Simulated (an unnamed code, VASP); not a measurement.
# BN in VASP and in the unnamed code

```
B N
1.0
     2.57664    0.00000    0.00000
     0.00000    7.17380    0.00000
     0.00000    0.00000    4.45876
B N
4 4
Direct
  0.50000 0.00000 0.50007
  0.50000 0.50000 0.00007
  0.00000 0.00000 0.00007
  0.00000 0.50000 0.50007
  0.50000 0.00000 0.16663
  0.50000 0.50000 0.66663
  0.00000 0.00000 0.66663
  0.00000 0.50000 0.16663
```

Change from the starting cell: equal strain along all axes, cell held, atoms relaxed: +3.0 %.

Alike in both runs: functional r2SCAN; k mesh 10 × 4 × 6; occupations gaussian, width 0.02 eV; no spin polarisation.

The unnamed code relaxed the structure, and its values are those at the end. VASP's run is a single point on that final structure, the one shown.

|  | VASP | unnamed code |
| --- | --- | --- |
| version | VASP 6.6.1 | unnamed code |
| potentials or method | VASP PAW PBE potentials, release 64 (B, N) | scalar-relativistic, plane waves, PAW |
| plane-wave cutoff (eV) | 520 | 500 |
| valence electrons in the cell | 32 | 32 |

|  | VASP | unnamed code | unnamed code less VASP |
| --- | --- | --- | --- |
| gap on the k mesh at the Fermi level (eV) | 4.22 | 4.19 | -0.025 |
| least direct gap on the mesh (eV) | 4.64 | 4.61 | -0.032 |
| pressure (GPa) | -17.7 | -18.0 | -0.31 |

VASP's potentials were made for PBE, not for r2SCAN. The unnamed code's warnings: stress scf threshold loose.

Time and hardware:

- unnamed code: 50 s of wall time on 1 thread of an Intel Xeon at 2.7 GHz, started by `dft run input.yaml --threads 1 --pin off --max-ram 2560MiB --backend cpu --events-out ev --progress --plain --runs-dir out`.

Each time is that of a single run on a host shared with other jobs, which can slow it. The unnamed code's time covers its whole relaxation, of 2 steps. The unnamed code was a development build. These times show the scale of the cost.
